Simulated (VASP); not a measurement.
Runs of VASP 6.6.1 on SnO. The structure is that of space group Pmn2_1 (No. 31), or close to it. The cells are those of the table. 

```csv
cell,gap on the mesh (eV),pressure (GPa),largest force (eV/Å)
"a = 3.355, b = 5.617, c = 4.222 Å, 4 atoms",1.29,-2.1,0.17
"a = 3.355, b = 5.589, c = 4.222 Å, 4 atoms",(a),(c),0.11
"a = 3.355, b = 5.561, c = 4.222 Å, 4 atoms",1.24,-1.3,0.12
"a = 3.355, b = 5.702, c = 4.222 Å, 4 atoms",1.35,-3.2,0.44
"a = 3.355, b = 5.731, c = 4.222 Å, 4 atoms",1.37,(b),0.53
```

Alike in all rows: task single point; level PBEsol; potentials or basis VASP PAW PBE potentials, release 64 (Sn_d, O); no spin polarisation; k mesh 8 × 6 × 6; cutoff (eV) 520; smearing gaussian 0.05 eV.

Problem. Estimate the missing entries.

Solution. (a) 1.26; (b) -3.6; (c) -1.7.

Caveats: the PAW data sets were made with another functional, which shifts forces and pressure a little; spin-orbit coupling is left out, which moves the levels of the heavy elements; the cell stands under tension (at least some runs).

A k mesh can miss the band edges, and the runs leave out spin-orbit coupling on Sn.

Time and hardware: 5 timed runs behind this (PBEsol single point; inputs of 4 atoms) took 3 to 3.4 min of wall time each (median 3.3 min), on one MPI rank of virtual AMD Turin. Launch command: `mpirun -np 1 vasp_std > vasp.out`. The hosts were shared, so the times are rough.
